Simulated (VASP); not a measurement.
# SnO2 in VASP: notebook

SnO2 is run at these levels: PBE+D3(BJ); tasks: single point.

Everything below comes from runs of VASP 6.6.1. Logs are shortened: lines on timing, memory, paths and dates and some standing lists are left out, and cuts for length are marked.

### 1 The cell of the first run

The cell holds a slab with vacuum, 6 atoms: a = 3.090 Å, b = 3.090 Å, c = 22.421 Å, α = 90.00°, β = 90.00°, γ = 120.00°.

### 2 Single point, PBE+D3(BJ) (layers slid over each other)

INCAR reads:

```
SYSTEM = SnO2
PREC = Accurate
ENCUT = 520
EDIFF = 1E-6
ISMEAR = 0
SIGMA = 0.05
LREAL = .FALSE.
LASPH = .TRUE.
NELM = 120
ALGO = Normal
ISIF = 2
LWAVE = .FALSE.
LCHARG = .FALSE.
LDIPOL = .TRUE.
IDIPOL = 3
DIPOL = 0.5 0.5 0.366
GGA = PE
IVDW = 12
NBANDS = 35
GGA_COMPAT = .FALSE.
NELMDL = -8
```

KPOINTS reads:

```
Automatic mesh
0
G
  9 9 1
  0 0 0
```

POSCAR reads:

```
SnO2
1.0
    3.0899080358      0.0000000000      0.0000000000
   -1.5449540179      2.6759388543      0.0000000000
    0.0000000000      0.0000000000     22.4214626176
Sn O
2 4
Direct
    0.0000000000      0.0000000000      0.2555750154
    0.6666666667      1.5000000000      0.4768242441
    0.3333333333      0.6666666667      0.3104494755
    0.3333333333      0.6666666667      0.2007005554
    0.3333333333      0.8333333333      0.5316987041
    0.3333333333      0.8333333333      0.4219497840
```

Potentials or basis: VASP PAW PBE potentials, release 64 (Sn_d, O).

Started as:

```bash
cat potpaw_PBE.64/Sn_d/POTCAR potpaw_PBE.64/O/POTCAR > POTCAR
mpirun -np 1 vasp_std > vasp.out
```

OUTCAR:

```text
SYSTEM = SnO2
   PREC = Accurate
   ENCUT = 520
   EDIFF = 1E-6
   ISMEAR = 0
   LREAL = .FALSE.
   LASPH = .TRUE.
   NELM = 120
   ISIF = 2
   GGA = PE
   IVDW = 12
   NELMDL = -8
 IVDW          = 12

 ion  position               nearest neighbor table
   1  0.000  0.000  0.256-   4 2.17   4 2.17   4 2.17   3 2.17   3 2.17   3 2.17
   2  0.667  0.500  0.477-   5 2.17   5 2.17   5 2.17   6 2.17   6 2.17   6 2.17
   3  0.333  0.667  0.310-   1 2.17   1 2.17   1 2.17
   4  0.333  0.667  0.201-   1 2.17   1 2.17   1 2.17
   5  0.333  0.833  0.532-   2 2.17   2 2.17   2 2.17
   6  0.333  0.833  0.422-   2 2.17   2 2.17   2 2.17

  LATTYP: Found a hexagonal cell.
 ALAT       =     3.0899080358
 C/A-ratio  =     7.2563527321

  Lattice vectors:

 A1 = (   3.0899080358,   0.0000000000,   0.0000000000)
 A2 = (  -1.5449540179,   2.6759388543,   0.0000000000)
 A3 = (   0.0000000000,   0.0000000000,  22.4214626176)

Analysis of symmetry for initial positions (statically):
=====================================================================
 Subroutine PRICEL returns:
 Original cell was already a primitive cell.

 Routine SETGRP: Setting up the symmetry group for a
 hexagonal supercell.

 Subroutine GETGRP returns: Found  2 space group operations
 (whereof  1 operations were pure point group operations)
 out of a pool of 24 trial point group operations.

The static configuration has the point symmetry C_1 .
 The point group associated with its full space group is S_2 .

Analysis of symmetry for dynamics (positions and initial velocities):
=====================================================================
 Subroutine PRICEL returns:
 Original cell was already a primitive cell.

 Routine SETGRP: Setting up the symmetry group for a
 hexagonal supercell.

 Subroutine GETGRP returns: Found  2 space group operations
 (whereof  1 operations were pure point group operations)
 out of a pool of 24 trial point group operations.

The dynamic configuration has the point symmetry C_1 .
 The point group associated with its full space group is S_2 .

 Subroutine INISYM returns: Found  2 space group operations
 (whereof  1 operations are pure point group operations),
 and found     1 'primitive' translations

----------------------------------------------------------------------------------------

                                     Primitive cell

  volume of cell :     185.3897

  direct lattice vectors                    reciprocal lattice vectors
     3.089908036  0.000000000  0.000000000     0.323634227  0.186850308  0.000000000
    -1.544954018  2.675938854  0.000000000     0.000000000  0.373700617  0.000000000
     0.000000000  0.000000000 22.421462618     0.000000000  0.000000000  0.044600123

  length of vectors
     3.089908036  3.089908036 22.421462618     0.373700617  0.373700617  0.044600123

  position of ions in fractional coordinates (direct lattice)
     0.000000000  0.000000000  0.255575015
     0.666666667  0.500000000  0.476824244
     0.333333333  0.666666667  0.310449476
     0.333333333  0.666666667  0.200700555
     0.333333333  0.833333333  0.531698704
     0.333333333  0.833333333  0.421949784

  ion indices of the primitive-cell ions
   primitive index   ion index
                 1           1
                 2           2
                 3           3
                 4           4
                 5           5
                 6           6

----------------------------------------------------------------------------------------

 KPOINTS: Automatic mesh

Automatic generation of k-mesh.
 Grid dimensions read from file:
 generate k-points for:    9    9    1

 Generating k-lattice:

  Cartesian coordinates                     Fractional coordinates (reciprocal lattice)
     0.035959359  0.020761145  0.000000000     0.111111111 -0.000000000  0.000000000
     0.000000000  0.041522291  0.000000000     0.000000000  0.111111111  0.000000000
     0.000000000  0.000000000  0.044600123     0.000000000  0.000000000  1.000000000

  Length of vectors
     0.041522291  0.041522291  0.044600123

  Shift w.r.t. Gamma in fractional coordinates (k-lattice)
     0.000000000  0.000000000  0.000000000

 Subroutine IBZKPT returns following result:
 ===========================================

 Found     41 irreducible k-points:

 Following reciprocal coordinates:
            Coordinates               Weight
  0.000000  0.000000  0.000000      1.000000
  0.111111  0.000000  0.000000      2.000000
  0.000000  0.111111  0.000000      2.000000
 -0.111111  0.111111  0.000000      2.000000
  0.222222 -0.000000  0.000000      2.000000
  0.000000  0.222222  0.000000      2.000000
[... 16 lines left out ...]
  0.333333  0.111111  0.000000      2.000000
 -0.111111  0.444444  0.000000      2.000000
 [... further k-points ...]
   k-points           NKPTS =     41   k-points in BZ     NKDIM =     41   number of bands    NBANDS=     35
   number of dos      NEDOS =    301   number of ions     NIONS =      6
   total plane-waves  NPLWV =  96768
   dimension x,y,z NGX =    24 NGY =   24 NGZ =  168
   dimension x,y,z NGXF=    48 NGYF=   48 NGZF=  336
   ions per type =               2   4
   NGX,Y,Z   is equivalent  to a cutoff of  12.91, 12.91, 12.46 a.u.
   NGXF,Y,Z  is equivalent  to a cutoff of  25.83, 25.83, 24.91 a.u.
 SYSTEM =  SnO2
   PREC   = accura    normal or accurate (medium, high low for compatibility)
   ISTART =      0    job   : 0-new  1-cont  2-samecut
   ICHARG =      2    charge: 1-file 2-atom 10-const
   ISPIN  =      1    spin polarized calculation?
   LNONCOLLINEAR =      F non collinear calculations
   LSORBIT =      F    spin-orbit coupling
   LASPH  =      T    aspherical Exc in radial PAW
   ENCUT  =  520.0 eV  38.22 Ry    6.18 a.u.   5.75  5.75 41.69*2*pi/ulx,y,z
   NELM   =    120;   NELMIN=  2; NELMDL= -8     # of ELM steps
   EDIFF  = 0.1E-05   stopping-criterion for ELM
   LREAL  =      F    real-space projection
   EDIFFG = 0.1E-04   stopping-criterion for IOM
   NSW    =      0    number of steps for IOM
   IBRION =     -1    ionic relax: 0-MD 1-quasi-New 2-CG
   NFREE  =      0    steps in history (QN), initial steepest desc. (CG)
   ISIF   =      2    stress and relaxation
   ISYM   =      2    0-nonsym 1-usesym 2-fastsym
   POTIM  = 0.5000    time-step for ionic-motion
   TEBEG  =    0.0;   TEEND  =   0.0 temperature during run
   PSTRESS=    0.0 pullay stress
   NELECT =      52.0000    total number of electrons
   NUPDOWN=      -1.0000    fix difference up-down
   EMIN   =  10.00;   EMAX   =-10.00  energy-range for DOS
   EFERMI =   0.00;   METHOD = LEGACY
   ISMEAR =     0;   SIGMA  =   0.05  broadening in eV -4-tet -1-fermi 0-gaus
   EFERMI_NEDOS =   21; number of points for ismear=-14 and -15
   IALGO  =     38    algorithm
   IMIX   =      4    mixing-type and parameters
     AMIX     =   0.40;   BMIX     =  1.00
     AMIX_MAG =   1.60;   BMIX_MAG =  1.00
  volume/ion in A,a.u.               =      30.90       208.51
  Fermi-wavevector in a.u.,A,eV,Ry     =   1.071636  2.025099 15.624988  1.148404
  Thomas-Fermi vector in A             =   2.207382
   LORBIT       =      0    0 simple, 1 ext, 2 COOP (PROOUT), +10 PAW based schemes
   GGA     = PE    functional components
   LHFCALC =     F    Hartree Fock is set to
   AEXX    =    0.0000 exact exchange contribution
   IVDW    =    12    specifies the selected vdW correction
   LEPSILON=     F    determine dielectric tensor
   LRPA    =     F    only Hartree local field effects (RPA)
 non-spin polarized calculation
 Gauss-broadening in eV      SIGMA  =   0.05
  energy-cutoff  :      520.00
  volume of cell :      185.39
 maximum number of plane-waves:      5018
   NGX = 11   NGY = 11   NGZ = 83

 number of electron      52.0000006 magnetization

 dipolmoment           0.000000      0.000000     -0.000013 electrons x Angstroem

 Free energy of the ion-electron system (eV)
  ---------------------------------------------------
  ext. energy  EPLUGINS =         0.00000000
  ---------------------------------------------------
  free energy    TOTEN  =       -33.31218901 eV

  energy without entropy =      -33.31156533  energy(sigma->0) =      -33.31187717

 E-fermi :  -2.3422     XC(G=0):  -5.0095

 val. band max:       -2.4054620993   @ k =   0.3333   0.3333   0.0000
 cond. band min:      -2.3098483479   @ k =   0.0000   0.0000   0.0000
 fundamental gap:      0.0956137513
 Fermi energy:        -2.3421705008

 k-point     1 :       0.0000    0.0000    0.0000
  band No.  band energies     occupation
      1     -23.5287      2.00000
      2     -23.5286      2.00000
      3     -23.5286      2.00000
      4     -23.5285      2.00000
      5     -23.4679      2.00000
      6     -23.4676      2.00000
[... 27 lines left out ...]
     34       7.6889      0.00000
     35       8.3028      0.00000

 k-point     2 :       0.1111    0.0000    0.0000
  band No.  band energies     occupation
      1     -23.5983      2.00000
      2     -23.5970      2.00000
      3     -23.4896      2.00000
      4     -23.4895      2.00000
      5     -23.4094      2.00000
      6     -23.4093      2.00000
[... 27 lines left out ...]
     34       6.8421      0.00000
     35       6.8565      0.00000

 k-point     3 :       0.0000    0.1111    0.0000
  band No.  band energies     occupation
      1     -23.5984      2.00000
      2     -23.5971      2.00000
      3     -23.4896      2.00000
      4     -23.4895      2.00000
      5     -23.4093      2.00000
      6     -23.4092      2.00000
[... 27 lines left out ...]
     34       6.8454      0.00000
     35       6.8553      0.00000
[... 723 lines left out ...]
 k-point    23 :       0.3333    0.1111    0.0000
  band No.  band energies     occupation
      1     -23.8530      2.00000
      2     -23.8488      2.00000
      3     -23.7094      2.00000
      4     -23.7029      2.00000
      5     -23.2807      2.00000
      6     -23.2805      2.00000
[... 27 lines left out ...]
     34       7.5177      0.00000
     35       8.6384      0.00000

 k-point    24 :      -0.1111    0.4444    0.0000
  band No.  band energies     occupation
      1     -23.8531      2.00000
      2     -23.8490      2.00000
      3     -23.7089      2.00000
      4     -23.7033      2.00000
      5     -23.2809      2.00000
      6     -23.2806      2.00000
[... 27 lines left out ...]
     34       7.5332      0.00000
     35       8.6421      0.00000

 [... further k-points ...]

------------------------ aborting loop because EDIFF is reached ----------------------------------------

 vacuum level on the upper side and lower side of the slab       (xc-potential included)        -0.225        -0.228

 Edisp (eV)   -0.92630

 E8    (eV) :    -0.3776

  FORCE on cell =-STRESS in cart. coord.  units (eV):
  Direction    XX          YY          ZZ          XY          YZ          ZX
  --------------------------------------------------------------------------------------
  -------------------------------------------------------------------------------------
  Total       0.33725     0.39280     1.33529    -0.04905     0.19834    -0.13250
  in kB       2.91455     3.39467    11.53989    -0.42392     1.71408    -1.14510
  external pressure =        5.95 kB  Pullay stress =        0.00 kB

 VOLUME and BASIS-vectors are now :
 -----------------------------------------------------------------------------
  energy-cutoff  :      520.00
  volume of cell :      185.39
      direct lattice vectors                 reciprocal lattice vectors
     3.089908036  0.000000000  0.000000000     0.323634227  0.186850308  0.000000000
    -1.544954018  2.675938854  0.000000000     0.000000000  0.373700617  0.000000000
     0.000000000  0.000000000 22.421462618     0.000000000  0.000000000  0.044600123

 POSITION                                       TOTAL-FORCE (eV/Angst)
 -----------------------------------------------------------------------------------
      0.00000      0.00000      5.73037         0.003357      0.000356     -0.102568
      1.28746      1.33797     10.69110        -0.003357     -0.000356      0.102568
     -0.00000      1.78396      6.96073         0.070652     -0.123073     -0.226342
     -0.00000      1.78396      4.50000        -0.008215      0.014533     -0.049767
     -0.25749      2.22995     11.92146         0.008215     -0.014533      0.049767
     -0.25749      2.22995      9.46073        -0.070652      0.123073      0.226342
 -----------------------------------------------------------------------------------
    total drift:                                0.000001     -0.000000     -0.000821

  FREE ENERGIE OF THE ION-ELECTRON SYSTEM (eV)
  ---------------------------------------------------
  free  energy   TOTEN  =       -34.2384922080 eV

  energy  without entropy=      -34.2378685340  energy(sigma->0) =      -34.23818037

 vacuum level on the upper side and lower side of the slab         5.583         5.581
```

It took 8.8 min on 1 thread of Oxide Virtual Turin-like, shared host; peak memory 0.39 GiB.

Results:

- Free energy: -34.2385 eV
- Largest force: 0.267 eV/Å
- Band gap on the k mesh: 0.10 eV (least direct gap 0.76 eV)
- Dispersion energy per atom: -0.154 eV

Forces in eV/Å, atoms in the order of the input:
```
Sn   0.003  0.000 -0.103
Sn  -0.003  0.000  0.103
O    0.071 -0.123 -0.226
O   -0.008  0.015 -0.050
O    0.008 -0.015  0.050
O   -0.071  0.123  0.226
```

Caveat: the cell differs from its parent crystal (layers slid over each other); semilocal functionals underestimate gaps, and a narrow one can read as zero; spin-orbit coupling is left out, which moves the levels of the heavy elements.

### 3 Single point, PBE+D3(BJ) (layers slid over each other)

INCAR reads:

```
  PREC = Accurate
  ENCUT = 520
  EDIFF = 1E-6
  ISMEAR = 0
  SIGMA = 0.05
  LREAL = F
  LASPH = T
  NELM = 120
  ALGO = Normal
  ISIF = 2
  LWAVE = F
  LCHARG = T
  LDIPOL = T
  IDIPOL = 3
  DIPOL = 0.5 0.5 0.366
  GGA = PE
  IVDW = 12
  LELF = T
  LVHAR = T
  LVACPOTAV = T
  NBANDS = 35
  GGA_COMPAT = F
  NELMDL = -8
```

KPOINTS reads:

```
regular mesh
0
Gamma
  9 9 1
```

POSCAR reads:

```
SnO2
1.0
    3.0899080358      0.0000000000      0.0000000000
   -1.5449540179      2.6759388543      0.0000000000
    0.0000000000      0.0000000000     22.4214626176
Sn O
2 4
Direct
    0.0000000000      0.0000000000      0.2555750154
    0.8333333333      2.0000000000      0.4768242441
    0.3333333333      0.6666666667      0.3104494755
    0.3333333333      0.6666666667      0.2007005554
    0.5000000000      1.3333333333      0.5316987041
    0.5000000000      1.3333333333      0.4219497840
```

Potentials or basis: VASP PAW PBE potentials, release 64 (Sn_d, O).

Started as:

```bash
cat potpaw_PBE.64/Sn_d/POTCAR potpaw_PBE.64/O/POTCAR > POTCAR
mpirun -np 1 vasp_std > vasp.out
```

Run time: 9.3 min. Hardware: 1 thread of Oxide Virtual Turin-like, shared host; peak memory 0.38 GiB.

The run converged. Its results:

```yaml
Free_energy: -34.3340 eV
Largest_force: 0.071 eV/Å
Band_gap_on_the_k_mesh: 0.33 eV (least direct gap 0.87 eV)
Dispersion_energy_per_atom: -0.154 eV
```

Forces on the atoms (eV/Å):
```
Sn   0.008  0.002  0.017
Sn  -0.008 -0.002 -0.017
O   -0.059  0.036 -0.018
O    0.007 -0.004 -0.052
O   -0.007  0.004  0.052
O    0.059 -0.036  0.018
```

Levels at points of the mesh, in eV from the valence-band top:
```csv
k point,band 22,band 23,band 24,band 25,band 26,band 27,band 28,band 29,band 30,band 31
"(0.00, 0.00, 0.00)",-0.99,-0.96,-0.95,-0.92,-0.54,0.33,0.90,5.52,5.89,8.09
```

Caveat: the cell differs from its parent crystal (layers slid over each other); semilocal functionals underestimate gaps, and a narrow one can read as zero; spin-orbit coupling is left out, which moves the levels of the heavy elements.

[end of part 1 of 2]
